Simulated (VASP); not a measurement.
WS2, 6 atoms in the cell. The cell holds a slab with vacuum, 6 atoms: a = 3.184 Å, b = 3.184 Å, c = 38.070 Å, α = 90.00°, β = 90.00°, γ = 120.00°. 

```yaml
Program: VASP 6.6.1
Task: relaxation of the atoms
Functional: PBE
Dispersion: D3(BJ)
Potentials_or_basis: VASP PAW PBE potentials, release 64 (S, W_sv)
Cutoff: 450 eV
k_mesh: 9 × 9 × 1
Occupations: gaussian, width 0.05 eV
Spin: no spin polarisation
Dipole_correction: yes
Further_INCAR_settings: ALGO = Normal; EDIFF = 1e-07; NELMDL = -8; IBRION = 2; EDIFFG = -0.04; NSW = 60
```

Potentials or basis: VASP PAW PBE potentials, release 64 (S, W_sv).

The run is started by

```console
$ cat potpaw_PBE.64/S/POTCAR potpaw_PBE.64/W_sv/POTCAR > POTCAR
$ mpirun -np 1 vasp_std > vasp.out
```

Hardware: 1 thread of Intel(R) Xeon(R) Platinum 8259CL CPU @ 2.50GHz (Skylake/Cascade Lake) (shared host).

**Question.** Estimate the wall time of this run.

**Answer.** It took 4.7 min on 1 thread of Intel(R) Xeon(R) Platinum 8259CL CPU @ 2.50GHz (Skylake/Cascade Lake), on a shared host, peak memory 0.45 GiB. Counts: scf iterations 37, k points 12, ion steps 2.
